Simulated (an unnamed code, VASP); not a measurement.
## One calculation of InAs, two programs

```
In As
1.0
     0.01902    3.05510    3.03608
     3.05510    0.01902    3.03608
     3.07412    3.07412    0.00000
In As
1 1
Direct
  0.00105 0.00105 0.99895
  0.24895 0.24895 0.25105
```

Change from the starting cell: strained cell.

Alike in both runs: functional PBEsol; k mesh 10 × 10 × 10; occupations gaussian, width 0.1 eV; no spin polarisation.

The unnamed code relaxed the structure, and its values are those at the end. VASP's run is a single point on that final structure, the one shown.

```csv
,VASP,unnamed code
version,VASP 6.6.1,unnamed code
potentials or method,"VASP PAW PBE potentials, release 64 (In_d, As)","scalar-relativistic, plane waves, PAW"
plane-wave cutoff (eV),500,600
valence electrons in the cell,18,28
```

The unnamed code gave:

* gap on the k mesh at the Fermi level (eV): none
* pressure (GPa): -0.3

Problem. Estimate VASP's values.

Solution. gap on the k mesh at the Fermi level (eV): none; pressure (GPa): -0.2.

VASP's potentials were made for PBE, not for PBEsol. A gap of «none» marks a metal or a gap that the smearing closes. VASP's potentials hold 18 valence electrons a cell and the unnamed code's 28, so a difference there can come from the potentials and not from the codes. The unnamed code's warnings: stress scf threshold loose.

Cost of the runs:

|  | unnamed code | VASP |
| --- | --- | --- |
| wall time | 16 s | not given |
| run on | 4 threads | 1 core |
| processor | Intel Xeon Platinum 8488C (Sapphire Rapids) | Intel Xeon 8259CL |
| launch command | `dft run input.yaml --threads 4 --pin off --max-ram 8192MiB --backend cpu --events-out ev --progress --plain --runs-dir out` | `mpirun -np 1 vasp_std > vasp.out` |

Each run was timed once on a host shared with other jobs, which can slow it. The unnamed code's time covers its whole relaxation, of 4 steps. The unnamed code was a development build. These times show the scale of the cost.
